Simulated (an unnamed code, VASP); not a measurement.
Co in VASP and in the unnamed code

```
Co
1.0
     2.48674    0.00000    0.00000
    -1.24337    2.15358    0.00000
     0.00000    0.00000    4.04218
Co
2
Cartesian
  1.2434 0.7179 1.0111
  0.0000 1.4357 3.0311
```

Alike in both runs: functional PBE; k mesh 9 × 9 × 4; occupations gaussian, width 0.1 eV; collinear spin.

The unnamed code relaxed the structure, and its values are those at the end. VASP's run is a single point on that final structure, the one shown.

```csv
,VASP,unnamed code
version,VASP 6.6.1,unnamed code
potentials or method,"VASP PAW PBE potentials, release 64 (Co)","scalar-relativistic, plane waves, PAW"
plane-wave cutoff (eV),520,420
valence electrons in the cell,18,34
```

|  | VASP | unnamed code | unnamed code less VASP |
| --- | --- | --- | --- |
| gap on the k mesh at the Fermi level (eV) | none | none | - |
| pressure (GPa) | -0.8 | 0.1 | +0.88 |
| rms of the force components (eV/Å) | 0.004 | 0.003 | -0.0003 |
| net moment per atom (μB) | 1.56 | 1.57 | +0.010 |
| size of the moment on the site where the two differ most (μB) | 1.58 | 1.65 | +0.065 |

Site moments also hang on the region over which each program counts them. A gap of «none» marks a metal or a gap that the smearing closes. With one functional, cell and mesh, what is left measures potentials, basis and numerics. VASP's potentials hold 18 valence electrons a cell and the unnamed code's 34, so a difference there can come from the potentials and not from the codes.

The k mesh is coarse, so the values compare programs but aren't converged.
